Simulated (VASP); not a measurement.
Set up this calculation in VASP 6.6.1, as the native input.

```
Task                   : single point
Functional             : PBE
Dispersion             : D3(BJ)
Potentials or basis    : VASP PAW PBE potentials, release 64 (Al, P)
Cutoff                 : 400 eV
k mesh                 : 9 × 9 × 1
Occupations            : gaussian, width 0.02 eV
Spin                   : no spin polarisation
Dipole correction      : yes
Further INCAR settings : ALGO = Normal; EDIFF = 1e-06; NBANDS = 11; NELMDL = -8
```

The structure of AlP lies in POSCAR:

```
AlP
1.0
    4.0600000000      0.0000000000      0.0000000000
   -2.0300000000      3.5160631394      0.0000000000
    0.0000000000      0.0000000000     28.0000000000
Al P
1 1
Direct
    0.3333333333      0.6666666667      0.5000000000
    0.6666666667      0.3333333333      0.5000000000
```

These files were run (other wordings do the same):

INCAR

```
PREC     = Accurate       # precision mode
ENCUT    = 400            # plane-wave cutoff, eV
EDIFF    = 1E-6           # SCF threshold, eV
ISMEAR   = 0              # smearing method
SIGMA    = 0.02           # smearing width, eV
LREAL    = F              # projectors in reciprocal space
LASPH    = T              # aspherical terms in the spheres
NELM     = 120            # most SCF steps
ALGO     = Normal         # electronic algorithm
ISIF     = 2              # what is computed and relaxed
LWAVE    = F              # write WAVECAR
LCHARG   = F              # write CHGCAR
LDIPOL   = T            
IDIPOL   = 3            
DIPOL    = 0.5 0.5 0.500
GGA      = PE             # functional
IVDW     = 12             # dispersion correction
NBANDS   = 11             # bands
GGA_COMPAT= F            
NELMDL   = -8
```

KPOINTS

```
regular mesh
0
Gamma
  9 9 1
```

Potentials or basis: VASP PAW PBE potentials, release 64 (Al, P).

Launch:

```bash
$ cat potpaw_PBE.64/Al/POTCAR potpaw_PBE.64/P/POTCAR > POTCAR
$ mpirun -np 1 vasp_std > vasp.out
```

It gave:

```
Band gap on the k mesh     : 1.63 eV (least direct gap 2.47 eV)
Dispersion energy per atom : -0.116 eV
```

Wall time 2.3 min on 1 thread of Intel Xeon 8481C (shared host), peak memory 0.39 GiB.
